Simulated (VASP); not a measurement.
Wanted: the native input for a VASP 6.6.1 run.

```
Task                   : relaxation of cell and atoms
Functional             : r2SCAN
Potentials or basis    : VASP PAW PBE potentials, release 64 (Ta_pv)
Cutoff                 : 550 eV
k mesh                 : 6 × 6 × 6
Occupations            : fermi-dirac, width 0.05 eV
Spin                   : no spin polarisation
Dipole correction      : no
Further INCAR settings : ALGO = Normal; EDIFF = 1e-07; IBRION = 2; EDIFFG = -0.01; NSW = 50; ISIF = 3
```

The system is Ta.

```
Ta
1.0
     0.00000    3.03081    3.03081
     3.03081    0.00000    3.03081
     3.03081    3.03081    0.00000
Ta
2
Direct
  0.00000 0.00000 0.00000
  0.25000 0.25000 0.25000
```

This isn't the form of Ta at room conditions, which is bcc.

These files were run (other wordings do the same):

POSCAR

```
Ta
1.0
    0.0000000000      3.0308128096      3.0308128096
    3.0308128096      0.0000000000      3.0308128096
    3.0308128096      3.0308128096      0.0000000000
Ta
2
Direct
    1.0000000000      1.0000000000      1.0000000000
    0.2500000000      0.2500000000      0.2500000000
```

INCAR.step1

```
PREC     = Accurate       # precision mode
ENCUT    = 550            # plane-wave cutoff, eV
ISMEAR   = -1             # smearing method
SIGMA    = 0.05           # smearing width, eV
LREAL    = False          # projectors in reciprocal space
LASPH    = True           # aspherical terms in the spheres
NELM     = 120            # most SCF steps
GGA      = PE             # functional
ALGO     = Normal         # electronic algorithm
EDIFF    = 1E-5           # SCF threshold, eV
LWAVE    = True           # write WAVECAR
LCHARG   = False          # write CHGCAR
GGA_COMPAT= False        
IBRION   = 2              # ionic algorithm
ISIF     = 3              # what is computed and relaxed
EDIFFG   = -0.005         # ionic threshold
NELMIN   = 4            
NSW      = 100            # ionic steps
```

INCAR.step2

```
PREC     = Accurate       # precision mode
ENCUT    = 550            # plane-wave cutoff, eV
EDIFF    = 1E-7           # SCF threshold, eV
ISMEAR   = -1             # smearing method
SIGMA    = 0.05           # smearing width, eV
LREAL    = False          # projectors in reciprocal space
LASPH    = True           # aspherical terms in the spheres
NELM     = 120            # most SCF steps
ALGO     = Normal         # electronic algorithm
ISIF     = 3              # what is computed and relaxed
LWAVE    = False          # write WAVECAR
LCHARG   = False          # write CHGCAR
METAGGA  = R2SCAN         # meta-GGA
LMIXTAU  = True         
IBRION   = 2              # ionic algorithm
NSW      = 50             # ionic steps
EDIFFG   = -0.01          # ionic threshold
ISTART   = 1            
GGA_COMPAT= False        
NELMIN   = 4
```

KPOINTS

```
Automatic mesh
0
Gamma
  6 6 6
```

Potentials or basis: VASP PAW PBE potentials, release 64 (Ta_pv).

Launch:

```sh
$ cat potpaw_PBE.64/Ta_pv/POTCAR > POTCAR
$ cp INCAR.step1 INCAR
$ mpirun -np 1 vasp_std > vasp.out
$ cp INCAR.step2 INCAR
$ mpirun -np 1 vasp_std > vasp.out
```

It gave:

The pressure after relaxing is 0.0 GPa and the band gap on the k mesh is zero (bands 11 and 12 overlap by 0.69 eV).

Caveat: the relaxation stopped at its first step, so nothing moved; the PAW data sets were made with another functional, which shifts forces and pressure a little; spin-orbit coupling is left out, which moves the levels of the heavy elements.

Wall time 3.2 min on 1 thread of Intel Xeon 8481C, on a shared host, peak memory 0.21 GiB.
